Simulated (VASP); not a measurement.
A run of VASP 6.6.1 is set up as follows.

INCAR

```
SYSTEM = B2Te
  PREC = Accurate
  ENCUT = 500
  EDIFF = 1E-6
  ISMEAR = 0
  SIGMA = 0.1
  LREAL = .False.
  LASPH = .True.
  NELM = 120
  ALGO = Normal
  ISIF = 2
  LWAVE = .False.
  LCHARG = .False.
  GGA = PE
  NBANDS = 13
  GGA_COMPAT = .False.
```

The input KPOINTS:

```
regular mesh
0
Gamma
  10 10 16
  0 0 0
```

File POSCAR:

```
B2Te
1.0
    4.6527072311      0.0000000000      0.0000000000
    0.0000000000      4.6527072311      0.0000000000
    0.0000000000      0.0000000000      2.7492416737
B Te
2 1
Direct
    0.0000000000      0.5000000000      0.0000000000
    0.5000000000      0.0000000000      0.0000000000
    0.0000000000      0.0000000000      0.0000000000
```

Potentials or basis: VASP PAW PBE potentials, release 64 (B, Te).

Command:

```sh
$ cat potpaw_PBE.64/B/POTCAR potpaw_PBE.64/Te/POTCAR > POTCAR
$ mpirun -np 1 vasp_std > vasp.out
```

(1) Estimate the pressure.

(2) Predict the band gap on the k mesh.

Results:

(1) 0.1 GPa.

(2) zero (bands 6 and 7 overlap by 3.28 eV).

Caveat: spin-orbit coupling is left out, which moves the levels of the heavy elements.

The PBE single point behind this (3 atoms in its input) took 75 s of wall time on one MPI rank of Intel Xeon 8481C. The host was shared with other jobs.
